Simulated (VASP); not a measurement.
# TaVN2 (P4/mmm) in VASP: single point with PBE

Aim: the single point of TaVN2 with PBE.

All numbers are computed with VASP 6.6.1; they aren't measurements. Logs are shortened: lines on timing, memory, paths and dates and some standing lists are left out, and cuts for length are marked.

## 1. The cell of the first run

The structure is tetragonal, space group P4/mmm (No. 123). The conventional cell has a = 3.049 Å, b = 3.049 Å, c = 4.286 Å, α = 90.00°, β = 90.00°, γ = 90.00°. Within 2.8 Å of Ta (site symmetry 4/mmm) lie 6 N at 2.14 to 2.16 Å. V (site symmetry 4/mmm) has 6 N at 2.14 to 2.16 Å within 2.8 Å. Within 2.8 Å of N (site symmetry 4/mmm) lie 2 Ta at 2.14 Å and 4 V at 2.16 Å. Within 2.8 Å of N (site symmetry 4/mmm) lie 2 V at 2.14 Å and 4 Ta at 2.16 Å.

## 2. Single point, PBE, collinear spin, ferromagnetic start

Input file INCAR:

```
ALGO = Normal ; EDIFF = 1E-6
ENCUT = 520 ; GGA = PE
ISIF = 2 ; ISMEAR = 0
ISPIN = 2 ; LASPH = True
LCHARG = False ; LMAXMIX = 4
LORBIT = 11 ; LREAL = False
LWAVE = False ; MAGMOM = 0 1.06 0 0
NBANDS = 29 ; NELM = 150
PREC = Accurate ; SIGMA = 0.1
```

Input file KPOINTS:

```
k-points
0
Gamma
  16 16 12
```

Input file POSCAR:

```
TaVN2
1.0
    3.0488794633      0.0000000000      0.0000000000
    0.0000000000      3.0488794633      0.0000000000
    0.0000000000      0.0000000000      4.2861995710
Ta V N
1 1 2
Direct
    0.0000000000      0.0000000000      0.0000000000
    0.5000000000      0.5000000000      0.5000000000
    0.0000000000      0.0000000000      0.5000000000
    0.5000000000      0.5000000000      0.0000000000
```

Potentials or basis: VASP PAW PBE potentials, release 64 (Ta_pv, V_sv, N).

Command:

```console
$ cat potpaw_PBE.64/Ta_pv/POTCAR potpaw_PBE.64/V_sv/POTCAR potpaw_PBE.64/N/POTCAR > POTCAR
$ mpirun -np 1 vasp_std > vasp.out
```

OUTCAR:

```text
EDIFF = 1E-6
   ENCUT = 520
   GGA = PE
   ISIF = 2
   ISMEAR = 0
   ISPIN = 2
   LASPH = True
   LORBIT = 11
   LREAL = False
   NELM = 150
   PREC = Accurate

 ion  position               nearest neighbor table
   1  0.000  0.000  0.000-   3 2.14   3 2.14   4 2.16   4 2.16   4 2.16   4 2.16   2 3.04   2 3.04
                             2 3.04   2 3.04   2 3.04   2 3.04   2 3.04   2 3.04
   2  0.500  0.500  0.500-   4 2.14   4 2.14   3 2.16   3 2.16   3 2.16   3 2.16   1 3.04   1 3.04
                             1 3.04   1 3.04   1 3.04   1 3.04   1 3.04   1 3.04
   3  0.000  0.000  0.500-   1 2.14   1 2.14   2 2.16   2 2.16   2 2.16   2 2.16
   4  0.500  0.500  0.000-   2 2.14   2 2.14   1 2.16   1 2.16   1 2.16   1 2.16

  LATTYP: Found a simple tetragonal cell.
 ALAT       =     3.0488794633
 C/A-ratio  =     1.4058278205

  Lattice vectors:

 A1 = (   3.0488794633,   0.0000000000,   0.0000000000)
 A2 = (   0.0000000000,   3.0488794633,   0.0000000000)
 A3 = (   0.0000000000,   0.0000000000,   4.2861995710)

Analysis of symmetry for initial positions (statically):
=====================================================================
 Subroutine PRICEL returns:
 Original cell was already a primitive cell.

 Routine SETGRP: Setting up the symmetry group for a
 simple tetragonal supercell.

 Subroutine GETGRP returns: Found 16 space group operations
 (whereof 16 operations were pure point group operations)
 out of a pool of 16 trial point group operations.

The static configuration has the point symmetry D_4h.

Analysis of symmetry for dynamics (positions and initial velocities):
=====================================================================
 Subroutine PRICEL returns:
 Original cell was already a primitive cell.

 Routine SETGRP: Setting up the symmetry group for a
 simple tetragonal supercell.

 Subroutine GETGRP returns: Found 16 space group operations
 (whereof 16 operations were pure point group operations)
 out of a pool of 16 trial point group operations.

The dynamic configuration has the point symmetry D_4h.

Analysis of structural, dynamic, and magnetic symmetry:
=====================================================================
 Subroutine PRICEL returns:
 Original cell was already a primitive cell.

 Routine SETGRP: Setting up the symmetry group for a
 simple tetragonal supercell.

 Subroutine GETGRP returns: Found 16 space group operations
 (whereof 16 operations were pure point group operations)
 out of a pool of 16 trial point group operations.

The overall configuration has the point symmetry D_4h.

 Subroutine INISYM returns: Found 16 space group operations
 (whereof 16 operations are pure point group operations),
 and found     1 'primitive' translations

----------------------------------------------------------------------------------------

                                     Primitive cell

  volume of cell :      39.8431

  direct lattice vectors                    reciprocal lattice vectors
     3.048879463  0.000000000  0.000000000     0.327989352  0.000000000  0.000000000
     0.000000000  3.048879463  0.000000000     0.000000000  0.327989352  0.000000000
     0.000000000  0.000000000  4.286199571     0.000000000  0.000000000  0.233306915

  length of vectors
     3.048879463  3.048879463  4.286199571     0.327989352  0.327989352  0.233306915

  position of ions in fractional coordinates (direct lattice)
     0.000000000  0.000000000  0.000000000
     0.500000000  0.500000000  0.500000000
     0.000000000  0.000000000  0.500000000
     0.500000000  0.500000000  0.000000000

  ion indices of the primitive-cell ions
   primitive index   ion index
                 1           1
                 2           2
                 3           3
                 4           4

----------------------------------------------------------------------------------------

 KPOINTS: k-points

Automatic generation of k-mesh.
 Grid dimensions read from file:
 generate k-points for:   16   16   12

 Generating k-lattice:

  Cartesian coordinates                     Fractional coordinates (reciprocal lattice)
     0.020499335  0.000000000  0.000000000     0.062500000  0.000000000  0.000000000
     0.000000000  0.020499335  0.000000000     0.000000000  0.062500000  0.000000000
     0.000000000  0.000000000  0.019442243     0.000000000  0.000000000  0.083333333

  Length of vectors
     0.020499335  0.020499335  0.019442243

  Shift w.r.t. Gamma in fractional coordinates (k-lattice)
     0.000000000  0.000000000  0.000000000

 Subroutine IBZKPT returns following result:
 ===========================================

 Found    315 irreducible k-points:

 Following reciprocal coordinates:
            Coordinates               Weight
  0.000000  0.000000  0.000000      1.000000
  0.062500  0.000000  0.000000      4.000000
  0.125000  0.000000  0.000000      4.000000
  0.187500  0.000000  0.000000      4.000000
  0.250000  0.000000  0.000000      4.000000
  0.312500  0.000000  0.000000      4.000000
[... 16 lines left out ...]
  0.437500  0.125000  0.000000      8.000000
  0.500000  0.125000  0.000000      4.000000
 [... further k-points ...]
   k-points           NKPTS =    315   k-points in BZ     NKDIM =    315   number of bands    NBANDS=     29
   number of dos      NEDOS =    301   number of ions     NIONS =      4
   total plane-waves  NPLWV =  18432
   dimension x,y,z NGX =    24 NGY =   24 NGZ =   32
   dimension x,y,z NGXF=    48 NGYF=   48 NGZF=   64
   ions per type =               1   1   2
   NGX,Y,Z   is equivalent  to a cutoff of  13.09, 13.09, 12.41 a.u.
   NGXF,Y,Z  is equivalent  to a cutoff of  26.17, 26.17, 24.82 a.u.
 SYSTEM =  unknown system
   PREC   = accura    normal or accurate (medium, high low for compatibility)
   ISTART =      0    job   : 0-new  1-cont  2-samecut
   ICHARG =      2    charge: 1-file 2-atom 10-const
   ISPIN  =      2    spin polarized calculation?
   LNONCOLLINEAR =      F non collinear calculations
   LSORBIT =      F    spin-orbit coupling
   LASPH  =      T    aspherical Exc in radial PAW
   ENCUT  =  520.0 eV  38.22 Ry    6.18 a.u.   5.67  5.67  7.97*2*pi/ulx,y,z
   NELM   =    150;   NELMIN=  2; NELMDL= -5     # of ELM steps
   EDIFF  = 0.1E-05   stopping-criterion for ELM
   LREAL  =      F    real-space projection
   EDIFFG = 0.1E-04   stopping-criterion for IOM
   NSW    =      0    number of steps for IOM
   IBRION =     -1    ionic relax: 0-MD 1-quasi-New 2-CG
   NFREE  =      0    steps in history (QN), initial steepest desc. (CG)
   ISIF   =      2    stress and relaxation
   ISYM   =      2    0-nonsym 1-usesym 2-fastsym
   POTIM  = 0.5000    time-step for ionic-motion
   TEBEG  =    0.0;   TEEND  =   0.0 temperature during run
   PSTRESS=    0.0 pullay stress
   NELECT =      34.0000    total number of electrons
   NUPDOWN=      -1.0000    fix difference up-down
   EMIN   =  10.00;   EMAX   =-10.00  energy-range for DOS
   EFERMI =   0.00;   METHOD = LEGACY
   ISMEAR =     0;   SIGMA  =   0.10  broadening in eV -4-tet -1-fermi 0-gaus
   EFERMI_NEDOS =   21; number of points for ismear=-14 and -15
   IALGO  =     38    algorithm
   IMIX   =      4    mixing-type and parameters
     AMIX     =   0.40;   BMIX     =  1.00
     AMIX_MAG =   1.60;   BMIX_MAG =  1.00
  volume/ion in A,a.u.               =       9.96        67.22
  Fermi-wavevector in a.u.,A,eV,Ry     =   1.552805  2.934375 32.806401  2.411202
  Thomas-Fermi vector in A             =   2.657127
   LORBIT       =     11    0 simple, 1 ext, 2 COOP (PROOUT), +10 PAW based schemes
   GGA     = PE    functional components
   LHFCALC =     F    Hartree Fock is set to
   AEXX    =    0.0000 exact exchange contribution
   IVDW    =     0    specifies the selected vdW correction
   LEPSILON=     F    determine dielectric tensor
   LRPA    =     F    only Hartree local field effects (RPA)
 spin polarized calculation
 Gauss-broadening in eV      SIGMA  =   0.10
  energy-cutoff  :      520.00
  volume of cell :       39.84
 maximum number of plane-waves:      1100
 NGX is ok and might be reduce to    24

 number of electron      33.9999990 magnetization      -0.0013773

 number of electron      33.9999990 magnetization       0.0023016

 Free energy of the ion-electron system (eV)
  ---------------------------------------------------
  ext. energy  EPLUGINS =         0.00000000
  ---------------------------------------------------
  free energy    TOTEN  =       -41.22437183 eV

  energy without entropy =      -41.20753797  energy(sigma->0) =      -41.21595490

 E-fermi :  10.2342     XC(G=0): -13.3380

 val. band max:       10.2324333162   @ k =   0.3125   0.1875   0.0000
 cond. band min:      10.2343432282   @ k =   0.1250   0.0000   0.3333
 fundamental gap:      0.0019099120
 Fermi energy:        10.2342332784

 spin component 1

 k-point     1 :       0.0000    0.0000    0.0000
  band No.  band energies     occupation
      1     -54.9594      1.00000
      2     -28.8185      1.00000
      3     -28.7978      1.00000
      4     -28.7978      1.00000
      5     -25.8025      1.00000
      6     -25.5900      1.00000
[... 757 lines left out ...]
     28      21.2025      0.00000
     29      21.9274      0.00000

 [... further k-points ...]

 spin component 2

 k-point     1 :       0.0000    0.0000    0.0000
  band No.  band energies     occupation
      1     -54.9570      1.00000
      2     -28.8157      1.00000
      3     -28.7957      1.00000
      4     -28.7957      1.00000
      5     -25.8026      1.00000
      6     -25.5901      1.00000
[... 757 lines left out ...]
     28      21.2031      0.00000
     29      21.9281      0.00000

 [... further k-points ...]

------------------------ aborting loop because EDIFF is reached ----------------------------------------

  FORCE on cell =-STRESS in cart. coord.  units (eV):
  Direction    XX          YY          ZZ          XY          YZ          ZX
  --------------------------------------------------------------------------------------
  -------------------------------------------------------------------------------------
  Total       -0.4824578     -0.4824578     -0.2104330      0.0000000     -0.0000000      0.0000000
  in kB      -19.4006843    -19.4006843     -8.4619695      0.0000000     -0.0000000      0.0000000
  external PRESSURE =     -15.7544460 kB  Pullay stress =       0.0000000 kB

 VOLUME and BASIS-vectors are now :
 -----------------------------------------------------------------------------
  energy-cutoff  :      520.00
  volume of cell :       39.84
      direct lattice vectors                 reciprocal lattice vectors
     3.048879463  0.000000000  0.000000000     0.327989352  0.000000000  0.000000000
     0.000000000  3.048879463  0.000000000     0.000000000  0.327989352  0.000000000
     0.000000000  0.000000000  4.286199571     0.000000000  0.000000000  0.233306915

 POSITION                                       TOTAL-FORCE (eV/Angst)
 -----------------------------------------------------------------------------------
      0.00000      0.00000      0.00000         0.000000      0.000000      0.000000
      1.52444      1.52444      2.14310         0.000000      0.000000      0.000000
      0.00000      0.00000      2.14310         0.000000      0.000000      0.000000
      1.52444      1.52444      0.00000         0.000000      0.000000      0.000000
 -----------------------------------------------------------------------------------
    total drift:                                0.000000     -0.000000     -0.000000

  FREE ENERGIE OF THE ION-ELECTRON SYSTEM (eV)
  ---------------------------------------------------
  free  energy   TOTEN  =       -41.2243718314 eV

  energy  without entropy=      -41.2075379715  energy(sigma->0) =      -41.21595490

 total charge

# of ion       s       p       d       tot
------------------------------------------
    1        0.298   6.264   2.391   8.954
    2        2.202   6.209   3.139  11.549
    3        1.236   2.499   0.000   3.734
    4        1.235   2.547   0.000   3.781
--------------------------------------------------
tot          4.970  17.518   5.529  28.018

 magnetization (x)

# of ion       s       p       d       tot
------------------------------------------
    1        0.000  -0.000  -0.000  -0.000
    2        0.000   0.000   0.003   0.003
    3        0.000   0.000   0.000   0.000
    4        0.000   0.000   0.000   0.000
--------------------------------------------------
tot          0.000   0.000   0.003   0.003
```

Wall time 13 min (1 thread of Oxide Virtual Turin-like, shared host); peak memory 0.58 GiB.

Results:

```yaml
Free_energy: -41.2244 eV
Pressure: -1.6 GPa
Band_gap_on_the_k_mesh: zero (filled and empty bands overlap)
Net_moment: 0.00 μB per cell
Valence_electrons_inside_the_program's_atomic_spheres: Ta 8.95; V 11.55; N 3.73, 3.78
```

Caveat: the moments typed at the start vanished in this run; spin-orbit coupling is left out, which moves the levels of the heavy elements.
